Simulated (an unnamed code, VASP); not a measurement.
One calculation of WSe2, two programs

```
W Se
1.0
     3.31794    0.00000    0.00000
    -1.65897    2.87342    0.00000
     0.00000    0.00000   16.65814
W Se
1 2
Direct
  0.99103 0.98206 0.00000
  0.34377 0.68755 0.09979
  0.34377 0.68755 0.90021
```

Change from the starting cell: mode 6 (246.2 1/cm) frozen in, largest displacement +0.060 Å.

Alike in both runs: task single point; functional r2SCAN; k mesh 12 × 12 × 2; occupations gaussian, width 0.05 eV; no spin polarisation.

|  | VASP | unnamed code |
| --- | --- | --- |
| version | VASP 6.6.1 | unnamed code |
| potentials or method | VASP PAW PBE potentials, release 64 (W_sv, Se) | scalar-relativistic, plane waves, PAW |
| plane-wave cutoff (eV) | 520 | 500 |
| valence electrons in the cell | 26 | 46 |

|  | VASP | unnamed code | unnamed code less VASP |
| --- | --- | --- | --- |
| gap on the k mesh at the Fermi level (eV) | 1.62 | 1.62 | +0.002 |
| least direct gap on the mesh (eV) | 1.62 | 1.62 | +0.002 |
| rms of the force components (eV/Å) | 0.834 | 0.832 | -0.0020 |

VASP's potentials were made for PBE, not for r2SCAN. Atom by atom the forces differ by 0.021 eV/Å (rms over components). VASP's potentials hold 26 valence electrons a cell and the unnamed code's 46, so a difference there can come from the potentials and not from the codes.

Spin-orbit coupling is off throughout.

Cost of the runs:

|  | VASP | unnamed code |
| --- | --- | --- |
| wall time | not given | 33 s |
| run on | 1 core | 2 threads |
| processor | AMD EPYC 7R13 | Intel Xeon Platinum 8259CL (Skylake/Cascade Lake) |
| launch command | `mpirun -np 1 vasp_std > vasp.out` | `dft run input.yaml --threads 2 --pin off --max-ram 5120MiB --backend cpu --events-out ev --progress --plain --runs-dir out` |

Each run was timed once on a host shared with other jobs, which can slow it. A time includes anything else that the run computed. The unnamed code was a development build.
